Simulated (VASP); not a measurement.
GaAs: single point with PBE

Crystal: GaAs.

```
CELL_PARAMETERS angstrom
0.04076 2.83135 2.83135
2.83135 0.04076 2.83135
2.83135 2.83135 0.04076
ATOMIC_POSITIONS crystal
Ga 0.00098 0.00098 0.00098
As 0.24902 0.24902 0.24902
```

This cell differs from its parent crystal: epitaxial 111 strain -1.5%.

```json
{"Program": "VASP 6.6.1", "Task": "single point", "Functional": "PBE", "Potentials or basis": "VASP PAW PBE potentials, release 64 (Ga_d, As)", "Cutoff": "520 eV", "k mesh": "4 × 4 × 4", "Occupations": "gaussian, width 0.01 eV", "Spin": "no spin polarisation"}
```

```
Pressure               : 5.1 GPa
Largest force          : 0.005 eV/Å
Band gap on the k mesh : 0.56 eV, direct
```

Forces in eV/Å, atoms in the order of the input:
```
Ga   0.003  0.003  0.003
As  -0.003 -0.003 -0.003
```

Stress tensor (GPa, compression positive):
```
 5.13 -0.84 -0.84
-0.84  5.13 -0.84
-0.84 -0.84  5.13
```

Levels at points of the mesh, in eV from the valence-band top:
| k point | band 7 | band 8 | band 9 | band 10 | band 11 | band 12 |
| --- | --- | --- | --- | --- | --- | --- |
| (0.00, 0.00, 0.00) | -0.18 | 0.00 | 0.00 | 0.56 | 3.50 | 3.72 |
| (0.50, 0.00, 0.00) | -6.80 | -1.32 | -1.22 | 0.89 | 4.47 | 4.56 |
| (0.50, 0.50, 0.00) | -6.99 | -2.90 | -2.73 | 1.29 | 1.62 | 10.17 |
| (0.50, 0.50, 0.50) | -6.86 | -1.13 | -1.13 | 1.18 | 4.65 | 4.65 |

It took 11 s on 1 thread of Intel(R) Xeon(R) 6975P-C (Granite Rapids), on a shared host, peak memory 0.16 GiB.

Caveat: the k points lie up to 0.49 Å⁻¹ apart; the cell differs from its parent crystal (epitaxial 111 strain -1.5%). A k mesh can miss the band edges.
